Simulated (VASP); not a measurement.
Here is a VASP 6.6.1 calculation.

The input INCAR:

```
PREC = Accurate
ENCUT = 600
EDIFF = 1E-7
ISMEAR = 0
SIGMA = 0.05
LREAL = F
LASPH = T
NELM = 200
ALGO = Normal
ISIF = 3
LWAVE = F
LCHARG = F
ISPIN = 2
MAGMOM = 5 5 5 5 0 0 0 0 0 0
LORBIT = 11
LMAXMIX = 4
GGA = PE
IBRION = 2
NSW = 80
EDIFFG = -0.03
GGA_COMPAT = F
NELMIN = 4
KPAR = 4
```

File KPOINTS:

```
Automatic mesh
0
Gamma
  6 6 6
```

POSCAR

```
Fe2O3
1.0
    2.5190000000      1.4543453281      4.5906666667
   -2.5190000000      1.4543453281      4.5906666667
    0.0000000000     -2.9086906562      4.5906666667
Fe O
4 6
Direct
    0.3553000000      0.3553000000      0.3553000000
    0.1447000000      0.1447000000      0.1447000000
    0.6447000000      0.6447000000      0.6447000000
    0.8553000000      0.8553000000      0.8553000000
    0.5559000000      0.9441000000      0.2500000000
    0.2500000000      0.5559000000      0.9441000000
    0.9441000000      0.2500000000      0.5559000000
    0.4441000000      0.0559000000      0.7500000000
    0.7500000000      0.4441000000      0.0559000000
    0.0559000000      0.7500000000      0.4441000000
```

Potentials or basis: VASP PAW PBE potentials, release 64 (Fe, O).

Launch:

```console
$ cat potpaw_PBE.64/Fe/POTCAR potpaw_PBE.64/O/POTCAR > POTCAR
$ mpirun -np 4 vasp_std > vasp.out
```

Question: Predict the band gap on the k mesh.

Answer: Zero (filled and empty bands overlap).

Question: Estimate the relaxed volume.

Answer: 8.79 Å³/atom.

Forces in eV/Å, atoms in the order of the input:
```
Fe   0.000  0.000  0.010
Fe   0.000  0.000 -0.010
Fe   0.000  0.000 -0.010
Fe   0.000  0.000  0.010
O    0.012  0.000  0.000
O   -0.006  0.010  0.000
O   -0.006 -0.010  0.000
O   -0.012  0.000  0.000
O    0.006 -0.010  0.000
O    0.006  0.010  0.000
```

Caveat: semilocal functionals often make such compounds metallic where correlation or magnetic order opens a gap, which also shifts bond lengths; the run started ferromagnetic, and an antiferromagnetic order may lie lower in energy. With open d or f shells a metallic result of PBE can be an artefact of self-interaction; +U or a hybrid may open a gap.

Run time: the PBE cell relaxation behind this (10 atoms in its input) took 27 min of wall time on 4 MPI ranks of Intel Xeon 6975P-C (Granite Rapids). The host was shared with other jobs.
